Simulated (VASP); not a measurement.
# Al16N16F (a cell with a defect) in VASP: further runs

Al16N16F (a cell with a defect) is run at these levels: HSE06, PBE; tasks: single point.

Program: VASP 6.6.1. These are calculated values, not measurements. Logs are shortened: lines on timing, memory, paths and dates and some standing lists are left out, and cuts for length are marked.

## Step 1: The cell of the first run

The cell holds a defect, 33 atoms: a = 6.260 Å, b = 6.260 Å, c = 10.035 Å, α = 90.00°, β = 90.00°, γ = 120.00°.

## Step 2: Single point, HSE06

Input file POSCAR:

```
Al16N16F
1.0
    6.2595139128      0.0000000578      0.0000000000
   -3.1297570064      5.4208980350      0.0000000000
    0.0000000000      0.0000000000     10.0348065929
Al N F
16 16 1
Direct
    0.3352642781      0.1696197999      0.2513220581
    0.1684961780      0.3319997936      0.5047629856
    0.3327968873      0.1631671925      0.7515111178
    0.1662291127      0.3358341487      0.9968657400
    0.3324086019      0.6652493749      0.2547729182
    0.1672788006      0.8323138380      0.5050509207
    0.3296986983      0.6620052301      0.7491408839
    0.1656343099      0.8352889045      0.9964912293
    0.8355599253      0.1637719645      0.2490312171
    0.6681742782      0.3321780165      0.5064767611
    0.8338228898      0.1625648035      0.7526619062
    0.6669387364      0.3355088391      1.0021393116
    0.8315052980      0.6687324334      0.2519048677
    0.6647830869      0.8299928811      0.5041879112
    0.8334718548      0.6642174605      0.7522731919
    0.6609984628      0.8325107071      0.9977608125
    0.3431371853      0.1714815939      0.4503587397
    0.1826445428      0.3508908648      0.1838559742
    0.3340548638      0.1705273366      0.9409593829
    0.1674724630      0.3276760354      0.6935763232
    0.3314684022      0.6656320517      0.4441901368
    0.1835007469      0.8325679184      0.1849643630
    0.3285966142      0.6679328063      0.9371409788
    0.1668724020      0.8293545135      0.6938032609
    0.8311152908      0.1684600387      0.4490482214
    0.6732697261      0.3351644453      0.1933780555
    0.8307547838      0.1684286332      0.9418191698
    0.6692212963      0.3277936312      0.6963693825
    0.8286023836      0.6579840206      0.4500888791
    0.6498993146      0.8254449276      0.1842602822
    0.8303723406      0.6689837735      0.9417337423
    0.6663896127      0.8277411698      0.6942947252
    0.0010313982     -0.0019157818      0.3096189142
```

Input file INCAR.step1:

```
SYSTEM = Al16N16F
  ALGO = Normal
  EDIFF = 1E-5
  ENCUT = 520
  GGA = PE
  GGA_COMPAT = .False.
  ISIF = 2
  ISMEAR = -1
  ISYM = -1
  LASPH = .True.
  LCHARG = .False.
  LREAL = Auto
  LWAVE = .True.
  NBANDS = 90
  NELECT = 134.0
  NELM = 120
  PREC = Accurate
  SIGMA = 0.01
```

Input file INCAR.step2:

```
SYSTEM = Al16N16F
  ALGO = Normal
  EDIFF = 1E-6
  ENCUT = 520
  GGA = PE
  GGA_COMPAT = .False.
  HFSCREEN = 0.2079
  ISIF = 2
  ISMEAR = -1
  ISTART = 1
  ISYM = -1
  LASPH = .True.
  LCHARG = .False.
  LHFCALC = .True.
  LREAL = Auto
  LWAVE = .False.
  NBANDS = 90
  NELECT = 134.0
  NELM = 120
  PREC = Accurate
  PRECFOCK = Fast
  SIGMA = 0.01
```

Input file KPOINTS:

```
explicit points
1
Reciprocal
  0.25000000   0.25000000   0.25000000 1
```

Potentials or basis: VASP PAW PBE potentials, release 64 (Al, N, F).

Started as:

```bash
> cat potpaw_PBE.64/Al/POTCAR potpaw_PBE.64/N/POTCAR potpaw_PBE.64/F/POTCAR > POTCAR
> cp INCAR.step1 INCAR
> mpirun -np 1 vasp_std > vasp.out
> cp INCAR.step2 INCAR
> mpirun -np 1 vasp_std > vasp.out
```

OUTCAR:

```text
SYSTEM = Al16N16F
   EDIFF = 1E-6
   ENCUT = 520
   GGA = PE
   HFSCREEN = 0.2079
   ISIF = 2
   ISMEAR = -1
   ISTART = 1
   ISYM = -1
   LASPH = .True.
   LHFCALC = .True.
   LREAL = Auto
   NELECT = 134.0
   NELM = 120
   PREC = Accurate
   PRECFOCK = Fast

 ion  position               nearest neighbor table
   1  0.335  0.170  0.251-  33 1.90  26 1.92  18 1.93  22 1.95  17 2.00  12 3.08   2 3.11   9 3.11
                             5 3.11  13 3.12  10 3.13   4 3.13   8 3.13   6 3.13  13 3.14   5 3.15
   2  0.168  0.332  0.505-  20 1.89  17 1.90  21 1.91  25 1.91   7 3.04   3 3.06  11 3.08   5 3.09
                             1 3.11  14 3.11   6 3.12  10 3.13  10 3.13   6 3.14   9 3.14  14 3.15
   3  0.333  0.163  0.752-  20 1.88  24 1.90  19 1.90  28 1.91   8 3.03   6 3.06  10 3.06   2 3.06
                             4 3.07  12 3.10  11 3.12  15 3.12   7 3.13   7 3.13  15 3.14  11 3.14
   4  0.166  0.336  0.997-  18 1.88  19 1.89  23 1.90  27 1.90  11 3.04   7 3.05   3 3.07   9 3.10
                            16 3.10  12 3.12   8 3.13   8 3.13   1 3.13  12 3.14   5 3.14  16 3.16
   5  0.332  0.665  0.255-  18 1.85  22 1.85  30 1.86  21 1.90  14 3.08   6 3.09   2 3.09   1 3.11
                            13 3.11   9 3.13  16 3.13   9 3.14   4 3.14  13 3.15   1 3.15   8 3.17
   6  0.167  0.832  0.505-  24 1.89  21 1.89  29 1.92  17 1.92   7 3.04   3 3.06  15 3.07   5 3.09
                            14 3.12   2 3.12  13 3.13  10 3.13  10 3.13   1 3.13   2 3.14  14 3.14
   7  0.330  0.662  0.749-  24 1.87  23 1.89  20 1.90  32 1.91   2 3.04   6 3.04   4 3.05  14 3.06
                            16 3.07   8 3.08  15 3.11  11 3.12   3 3.13   3 3.13  11 3.14  15 3.15
   8  0.166  0.835  0.996-  23 1.89  22 1.90  31 1.90  19 1.90   3 3.03  15 3.04   7 3.08  16 3.11
                            12 3.13   4 3.13   4 3.13   1 3.13  12 3.14  13 3.14  16 3.15   5 3.17
   9  0.836  0.164  0.249-  26 1.89  33 1.90  30 1.95  18 1.99  25 2.01  13 3.09  12 3.09  16 3.10
[... 16 lines left out ...]
  18  0.183  0.351  0.184-   5 1.85   4 1.88   1 1.93   9 1.99
  19  0.334  0.171  0.941-   4 1.89   8 1.90   3 1.90  12 1.91
  20  0.167  0.328  0.694-   3 1.88   2 1.89   7 1.90  11 1.90
  21  0.331  0.666  0.444-   6 1.89   5 1.90  14 1.90   2 1.91
  22  0.184  0.833  0.185-   5 1.85   8 1.90   1 1.95  13 2.02
[... 8 lines left out ...]
  31  0.830  0.669  0.942-  16 1.89   8 1.90  15 1.90  12 1.91
  32  0.666  0.828  0.694-  15 1.88   7 1.91  11 1.91  14 1.91
  33  0.001  0.998  0.310-  13 1.88   9 1.90   1 1.90

IMPORTANT INFORMATION: All symmetrisations will be switched off!
NOSYMM: (Re-)initialisation of all symmetry stuff for point group C_1.

----------------------------------------------------------------------------------------

                                     Primitive cell

  volume of cell :     340.5029

  direct lattice vectors                    reciprocal lattice vectors
[... 129 lines left out ...]
  Fermi-wavevector in a.u.,A,eV,Ry     =   1.199691  2.267088 19.582308  1.439259
  Thomas-Fermi vector in A             =   2.335547
   LORBIT       =      0    0 simple, 1 ext, 2 COOP (PROOUT), +10 PAW based schemes
   GGA     = PE    functional components
   LHFCALC =     T    Hartree Fock is set to
   PRECFOCK=fast      Normal, Fast or Accurate (Low or Medium for compatibility)
   ENCUT4O =  -1.0   cutoff for four orbital integrals eV
   NKREDX  =     1    reduce k-point grid by
   NKREDY  =     1    reduce k-point grid by
   NKREDZ  =     1    reduce k-point grid by
   AEXX    =    0.2500 exact exchange contribution
   HFSCREEN=    0.2079 screening length (either q_TF or 0.3 A-1)
   HFSCREENC=   0.2079 screening length for correlation (either q_TF or 0.3 A-1)
   ENCUTFOCK=  -1.0 apply spherical cutoff to Coloumb kernel
   IVDW    =     0    specifies the selected vdW correction
   LEPSILON=     F    determine dielectric tensor
   LRPA    =     F    only Hartree local field effects (RPA)
 non-spin polarized calculation
  energy-cutoff  :      520.00
  volume of cell :      340.50
 maximum number of plane-waves:      9148
 NGX is ok and might be reduce to    48

 number of electron     133.9999998 magnetization

 Free energy of the ion-electron system (eV)
  ---------------------------------------------------
  ext. energy  EPLUGINS =         0.00000000
  ---------------------------------------------------
  free energy    TOTEN  =      -289.92891567 eV

  energy without entropy =     -289.92891567  energy(sigma->0) =     -289.92891567

 E-fermi :   4.8927     XC(G=0):  -9.0130

 val. band max:        4.6279432317   @ k =   0.2500   0.2500   0.2500
 cond. band min:       5.3949985166   @ k =   0.2500   0.2500   0.2500
 fundamental gap:      0.7670552850
 Fermi energy:         4.8927254255

 k-point     1 :       0.2500    0.2500    0.2500
  band No.  band energies     occupation
      1     -21.8475      2.00000
      2     -10.8177      2.00000
      3     -10.4312      2.00000
      4     -10.2367      2.00000
      5     -10.0818      2.00000
      6      -9.8947      2.00000
[... 71 lines left out ...]
     78      13.6035      0.00000
     79      13.8110      0.00000
 [bands above 79 left out]

------------------------ aborting loop because EDIFF is reached ----------------------------------------

  FORCE on cell =-STRESS in cart. coord.  units (eV):
  Direction    XX          YY          ZZ          XY          YZ          ZX
  --------------------------------------------------------------------------------------
  -------------------------------------------------------------------------------------
  Total      -11.1420460    -18.8766520     -6.2453778     -7.7684962      0.2779687      4.0485865
  in kB      -52.4269596    -88.8208030    -29.3865390    -36.5533080      1.3079335     19.0499196
  external PRESSURE =     -56.8781006 kB  Pullay stress =       0.0000000 kB

 VOLUME and BASIS-vectors are now :
 -----------------------------------------------------------------------------
  energy-cutoff  :      520.00
  volume of cell :      340.50
      direct lattice vectors                 reciprocal lattice vectors
     6.259513913  0.000000058  0.000000000     0.159756813  0.092235641  0.000000000
    -3.129757006  5.420898035  0.000000000    -0.000000002  0.184471279  0.000000000
     0.000000000  0.000000000 10.034806593     0.000000000  0.000000000  0.099653141

 POSITION                                       TOTAL-FORCE (eV/Angst)
 -----------------------------------------------------------------------------------
      1.56772      0.91949      2.52197        -0.120626     -0.002276      0.070521
      0.01563      1.79974      5.06520         0.039056     -0.000278      0.060359
      1.57247      0.88451      7.54127        -0.015043      0.001444      0.012710
     -0.01057      1.82052     10.00335        -0.004159     -0.009728     -0.077504
     -0.00135      3.60625      2.55660         0.022076     -0.060059      0.031033
     -1.55786      4.51189      5.06809         0.014138      0.007899      0.069210
[... 25 lines left out ...]
      1.58065      4.48710      6.96711         0.006113      0.010919     -0.048717
     -3.11731      5.41051      3.10697         0.016354     -0.064996     -0.168573
 -----------------------------------------------------------------------------------
    total drift:                               -0.003129      0.002836      0.019740

  FREE ENERGIE OF THE ION-ELECTRON SYSTEM (eV)
  ---------------------------------------------------
  free  energy   TOTEN  =      -289.9289156744 eV

  energy  without entropy=     -289.9289156744  energy(sigma->0) =     -289.92891567
```

OSZICAR.step1:

```text
N       E                     dE             d eps       ncg     rms          rms(c)
DAV:   1     0.587256803024E+03    0.58726E+03   -0.63283E+04   180   0.135E+03
DAV:   2    -0.220672657101E+03   -0.80793E+03   -0.78373E+03   222   0.279E+02
DAV:   3    -0.279285134405E+03   -0.58612E+02   -0.58041E+02   216   0.794E+01
[... 11 lines left out ...]
DAV:  15    -0.247170800757E+03   -0.44631E-04   -0.29210E-03   216   0.163E-01    0.825E-02
DAV:  16    -0.247170755589E+03    0.45168E-04   -0.76386E-04   216   0.876E-02    0.392E-02
DAV:  17    -0.247170763891E+03   -0.83023E-05   -0.18157E-04   216   0.451E-02    0.233E-02
DAV:  18    -0.247170773696E+03   -0.98047E-05   -0.11864E-04   152   0.274E-02    0.264E-02
DAV:  19    -0.247170766168E+03    0.75279E-05   -0.48759E-05   120   0.165E-02
   1 F= -.24717077E+03 E0= -.24717075E+03  d E =-.345764E-04
```

Run time: 13 min. Hardware: 1 thread of Intel Xeon 8259CL, shared host; peak memory 0.61 GiB.

Results:

```
Free energy   : -289.9289 eV
Largest force : 0.181 eV/Å
```

Forces in eV/Å, atoms in the order of the input:
```
Al  -0.121 -0.002  0.071
Al   0.039  0.000  0.060
Al  -0.015  0.001  0.013
Al  -0.004 -0.010 -0.078
Al   0.022 -0.060  0.031
Al   0.014  0.008  0.069
Al  -0.019  0.010  0.027
Al  -0.022 -0.010 -0.157
Al   0.077 -0.061  0.000
Al  -0.039  0.000  0.034
Al  -0.010  0.011  0.041
Al   0.015 -0.015 -0.072
Al  -0.095  0.062  0.094
Al   0.010 -0.022  0.046
Al   0.000  0.015  0.041
Al   0.009 -0.004 -0.078
N   -0.014 -0.015 -0.067
N    0.020  0.012  0.079
N   -0.014 -0.007  0.061
N    0.001  0.001 -0.049
N   -0.004  0.014 -0.082
N    0.062  0.065  0.081
N    0.002  0.015  0.063
N    0.003 -0.003 -0.046
N    0.037 -0.030 -0.019
N    0.004  0.000  0.023
N    0.004  0.002  0.028
N    0.004 -0.003 -0.041
N    0.005  0.017 -0.052
N    0.003  0.043  0.052
N    0.005  0.020  0.043
N    0.006  0.011 -0.049
F    0.016 -0.065 -0.169
```

Levels at points of the mesh, in eV from the Fermi level:
```
           k point  band 65  band 66  band 67  band 68  band 69  band 70
(0.25, 0.25, 0.25)    -0.43    -0.33    -0.26     0.50     7.22     7.69
```

Caveat: the cell carries a net charge on a neutralising background, which shifts energy and pressure; the cell is charged against a uniform background, so pressure and absolute levels hang on convention; the PAW data sets were made with another functional, which shifts forces and pressure a little.

## Step 3: Single point, HSE06

Input file POSCAR:

```
Al16N16F
1.0
    6.2595139128      0.0000000578      0.0000000000
   -3.1297570064      5.4208980350      0.0000000000
    0.0000000000      0.0000000000     10.0348065929
Al N F
16 16 1
Direct
    0.3249719070      0.1640013038      0.2520988345
    0.1654272920      0.3324418655      0.5011705079
    0.3328610890      0.1670728229      0.7514131525
    0.1671832580      0.3381971270      0.9981937862
    0.3323605252      0.6674699351      0.2466884926
    0.1653725004      0.8343795454      0.5014886174
    0.3328139252      0.6670447805      0.7481148527
    0.1670077151      0.8330189655      0.9985097985
    0.8365997027      0.1632106196      0.2515093713
    0.6660783309      0.3336733388      0.5089548189
    0.8327156340      0.1669800107      0.7514526159
    0.6654493168      0.3344450720      1.0035777785
    0.8356909223      0.6748102119      0.2520971763
    0.6672885803      0.8342962337      0.5011235611
    0.8328036254      0.6669204830      0.7513908483
    0.6618810588      0.8327577098      0.9981934237
    0.3444634686      0.1749113526      0.4500668463
    0.1749146572      0.3481650416      0.1819715110
    0.3310716541      0.1691408130      0.9398598011
    0.1669009737      0.3320979568      0.6913589183
    0.3313207979      0.6683211720      0.4405440889
    0.1730166978      0.8263293933      0.1830331580
    0.3308524574      0.6692089743      0.9337241601
    0.1672041187      0.8326809042      0.6916406459
    0.8259805017      0.1739111292      0.4487135677
    0.6671711411      0.3325947209      0.1926407971
    0.8307677165      0.1690338092      0.9395254420
    0.6672805986      0.3324316695      0.6973909545
    0.8246893277      0.6552514671      0.4500206427
    0.6516116033      0.8250750321      0.1819805402
    0.8308936744      0.6687831200      0.9398068501
    0.6677106210      0.8327045511      0.6912936714
   -0.0009383350      0.0007514024      0.3159535828
```

Input file INCAR.step1:

```
PREC = Accurate
ENCUT = 520
EDIFF = 1E-5
ISMEAR = -1
SIGMA = 0.01
LREAL = Auto
LASPH = T
NELM = 120
ALGO = Normal
ISIF = 2
LWAVE = T
LCHARG = F
GGA = PE
NELECT = 136.0
NBANDS = 90
GGA_COMPAT = F
ISYM = -1
```

Input file INCAR.step2:

```
PREC = Accurate
ENCUT = 520
EDIFF = 1E-6
ISMEAR = -1
SIGMA = 0.01
LREAL = Auto
LASPH = T
NELM = 120
ALGO = Normal
ISIF = 2
LWAVE = F
LCHARG = F
GGA = PE
LHFCALC = T
HFSCREEN = 0.2079
PRECFOCK = Fast
ISTART = 1
NELECT = 136.0
NBANDS = 90
GGA_COMPAT = F
ISYM = -1
```

KPOINTS is that of step 2.

Potentials or basis: VASP PAW PBE potentials, release 64 (Al, N, F).

Started as:

```bash
> cat potpaw_PBE.64/Al/POTCAR potpaw_PBE.64/N/POTCAR potpaw_PBE.64/F/POTCAR > POTCAR
> cp INCAR.step1 INCAR
> mpirun -np 1 vasp_std > vasp.out
> cp INCAR.step2 INCAR
> mpirun -np 1 vasp_std > vasp.out
```

Wall time 11 min (1 thread of Intel Xeon 8259CL, shared host); peak memory 0.61 GiB.

Results (log left out):

```
Free energy   : -279.5790 eV
Largest force : 0.177 eV/Å
```

Forces in eV/Å, atoms in the order of the input:
```
Al  -0.140 -0.075  0.076
Al   0.008 -0.016  0.007
Al  -0.009  0.004  0.032
Al   0.008 -0.005  0.062
Al  -0.007 -0.002 -0.053
Al   0.003  0.000  0.009
Al  -0.008  0.009  0.043
Al   0.008 -0.007  0.055
Al   0.126 -0.071  0.078
Al  -0.003  0.001 -0.038
Al  -0.009  0.004  0.034
Al   0.008 -0.004  0.029
Al  -0.002  0.157  0.081
Al   0.016  0.004  0.008
Al  -0.009  0.007  0.031
Al   0.005 -0.005  0.060
N   -0.027 -0.018 -0.023
N   -0.006 -0.016 -0.016
N    0.002 -0.001 -0.044
N    0.006  0.001 -0.008
N   -0.003  0.003 -0.004
N   -0.001  0.009 -0.026
N   -0.001 -0.002 -0.011
N    0.006 -0.001 -0.007
N    0.014 -0.009 -0.011
N   -0.004  0.004 -0.053
N   -0.002 -0.002 -0.038
N    0.000  0.000 -0.048
N    0.004  0.030 -0.024
N    0.015  0.014 -0.019
N   -0.001  0.001 -0.040
N   -0.002 -0.007 -0.005
F    0.003 -0.004 -0.137
```

Levels at points of the mesh, in eV from the Fermi level:
```
           k point  band 65  band 66  band 67  band 68  band 69  band 70  band 71  band 72
(0.25, 0.25, 0.25)    -0.73    -0.58    -0.54    -0.34     6.71     7.32     7.46     7.52
```

Caveat: the cell carries a net charge on a neutralising background, which shifts energy and pressure; the cell is charged against a uniform background, so pressure and absolute levels hang on convention; the PAW data sets were made with another functional, which shifts forces and pressure a little.

(Continued in part 2 of 2.)
